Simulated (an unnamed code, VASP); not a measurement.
# One calculation of La, two programs

```
CELL_PARAMETERS angstrom
3.59962 0.00000 0.00000
-1.79981 3.11736 0.00000
0.00000 0.00000 11.55244
ATOMIC_POSITIONS crystal
La 0.00000 0.00000 0.00000
La 0.00000 0.00000 0.50000
La 0.33333 0.66667 0.75000
La 0.66667 0.33333 0.25000
```

Alike in both runs: task single point; functional LDA; k mesh 10 × 10 × 3; no spin polarisation.

```csv
,VASP,unnamed code
version,VASP 6.6.1,unnamed code
potentials or method,"VASP PAW LDA potentials, release 64 (La)","plane waves (420 eV) with PAW, scalar-relativistic"
plane-wave cutoff (eV),520,420
occupations,"methfessel-paxton of order 1, width 0.01 eV","cold, width 0.01 eV"
valence electrons in the cell,44,44
```

```csv
,VASP,unnamed code,unnamed code less VASP
pressure (GPa),-0.1,-0.1,+0.08
```

The unnamed code warns that its potentials were made for another functional, while VASP's fit it. LDA's correlation is that of Perdew and Zunger in VASP and of Perdew and Wang (1992) in the unnamed code.

Neither program's run includes spin-orbit coupling.

How long it took:

|  | VASP | unnamed code |
| --- | --- | --- |
| wall time | not given | 4 s |
| run on | 1 core | 2 threads |
| processor | Intel Xeon 8259CL | Arm Neoverse V1 |
| launch command | `mpirun -np 1 vasp_std > vasp.out` | `dft run input.yaml --threads 2 --pin off --max-ram 5120MiB --backend cpu --events-out ev --progress --plain --runs-dir out` |

Each run was timed once on a shared host, so it is rough. A run may also have computed things that aren't shown. The unnamed code was a development build. These times show the scale of the cost.
